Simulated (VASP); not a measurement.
W4N: single point with PBE

W4N:

```xyz
10
Lattice="0.0005 4.1226 -0.0003 -0.0008 -0.0003 4.1920 8.2472 0.0010 -0.0014" Properties=species:S:1:pos:R:3 pbc="T T T"
W     4.1203    0.0005    0.0012
W     0.0029    0.0000    0.0037
W    -0.0004    2.0616    2.3011
W     4.1238    2.0620    2.3009
W     2.0610    0.0001    1.8956
W     6.1853    0.0006    1.8864
W     2.0619    2.0611   -0.0011
W     6.1862    2.0617   -0.0047
N     2.0623    2.0614    2.0950
N     6.1847    2.0620    2.0915
```

```
Program             : VASP 6.6.1
Task                : single point
Functional          : PBE
Potentials or basis : VASP PAW PBE potentials, release 64 (W_sv, N)
Cutoff              : 520 eV
k mesh              : 6 × 6 × 4
Occupations         : gaussian, width 0.2 eV
Spin                : no spin polarisation
```

- Pressure: 0.9 GPa
- Largest force: 0.013 eV/Å
- Band gap on the k mesh: zero (bands 61 and 62 overlap by 1.50 eV)

Forces on the atoms (eV/Å):
```
W   -0.001  0.000  0.008
W    0.000  0.000 -0.005
W   -0.001 -0.001  0.002
W    0.001 -0.001  0.002
W    0.003  0.001  0.004
W   -0.002  0.001  0.004
W    0.001  0.001 -0.007
W    0.000  0.001 -0.008
N   -0.013  0.000 -0.001
N    0.012 -0.001  0.002
```

Levels at points of the mesh, in eV from the Fermi level:
```tsv
k point	band 58	band 59	band 60	band 61	band 62	band 63	band 64	band 65
(0.00, 0.00, 0.00)	-0.60	-0.46	0.02	0.90	1.07	1.31	1.41	1.54
(0.50, 0.00, 0.00)	-0.93	-0.60	-0.44	0.02	0.30	0.87	0.89	1.03
(0.00, 0.50, 0.00)	-0.98	-0.75	-0.45	-0.29	0.69	0.72	0.80	0.92
(0.50, 0.50, 0.00)	-0.81	-0.74	0.09	0.10	0.26	0.70	0.73	0.77
(0.00, 0.00, 0.50)	-0.34	0.56	0.58	0.89	0.91	1.46	1.46	1.74
(0.50, 0.00, 0.50)	-0.97	-0.26	-0.26	-0.08	-0.07	0.82	0.85	1.04
(0.00, 0.50, 0.50)	-0.97	-0.45	-0.44	-0.35	-0.33	0.79	0.80	0.97
(0.50, 0.50, 0.50)	-0.89	-0.58	-0.58	-0.35	-0.34	-0.28	-0.27	1.80
```

Run time: 14 min on 1 thread of Intel(R) Xeon(R) Processor (Emerald Rapids), with other jobs on the host, peak memory 0.61 GiB.

Caveat: spin-orbit coupling is left out, which moves the levels of the heavy elements.
